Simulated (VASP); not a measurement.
**ZrSn3O8: single point with r2SCAN**

ZrSn3O8:

```
Sn O Zr
1.0
     3.37974   -3.39609    0.00000
     3.37974    3.39609    0.00000
     0.00000    0.00000    6.43496
Sn O Zr
3 8 1
Direct
  0.50000 0.50000 0.24842
  0.00000 0.00000 0.00000
  0.50000 0.50000 0.75158
  0.19577 0.19577 0.24697
  0.80423 0.80423 0.24697
  0.69535 0.30465 0.00000
  0.30465 0.69535 0.00000
  0.19577 0.19577 0.75303
  0.80423 0.80423 0.75303
  0.69149 0.30851 0.50000
  0.30851 0.69149 0.50000
  0.00000 0.00000 0.50000
```

```yaml
Program: VASP 6.6.1
Task: single point
Functional: r2SCAN
Potentials_or_basis: VASP PAW PBE potentials, release 64 (Sn_d, O, Zr_sv)
Cutoff: 520 eV
k_mesh: 6 × 6 × 4
Occupations: gaussian, width 0.01 eV
Spin: no spin polarisation
```

```
Pressure               : 0.9 GPa
Largest force          : 0.062 eV/Å
Band gap on the k mesh : 2.75 eV
```

Forces in eV/Å, atoms in the order of the input:
```
Sn   0.000  0.000  0.003
Sn   0.000  0.000  0.000
Sn   0.000  0.000 -0.003
O   -0.002  0.000  0.028
O    0.002  0.000  0.028
O    0.000 -0.026  0.000
O    0.000  0.026  0.000
O   -0.002  0.000 -0.028
O    0.002  0.000 -0.028
O    0.000 -0.062  0.000
O    0.000  0.062  0.000
Zr   0.000  0.000  0.000
```

Stress tensor (GPa, compression positive):
```
0.81 0.00 0.00
0.00 0.76 0.00
0.00 0.00 1.16
```

Levels at points of the mesh, in eV from the valence-band top:
```csv
k point,band 48,band 49,band 50,band 51,band 52,band 53,band 54,band 55
"(0.00, 0.00, 0.00)",-1.12,-0.71,-0.70,0.00,2.75,4.09,5.78,5.81
"(0.50, 0.00, 0.00)",-1.05,-0.79,-0.68,-0.59,4.28,5.11,5.15,5.35
"(0.50, 0.50, 0.00)",-0.93,-0.88,-0.82,-0.70,3.68,4.73,5.49,5.56
"(0.00, 0.00, 0.50)",-0.73,-0.63,-0.54,-0.47,4.35,4.47,5.70,5.76
"(0.50, 0.00, 0.50)",-0.95,-0.84,-0.74,-0.61,4.88,5.04,5.44,6.13
"(0.50, 0.50, 0.50)",-0.88,-0.83,-0.76,-0.70,4.67,5.32,5.56,5.58
```

Run time: 30 min on 1 thread of Intel Xeon 8259CL (shared host), peak memory 0.45 GiB.

Caveat: the PAW data sets were made with another functional, which shifts forces and pressure a little; spin-orbit coupling is left out, which moves the levels of the heavy elements. A k mesh can miss the band edges.
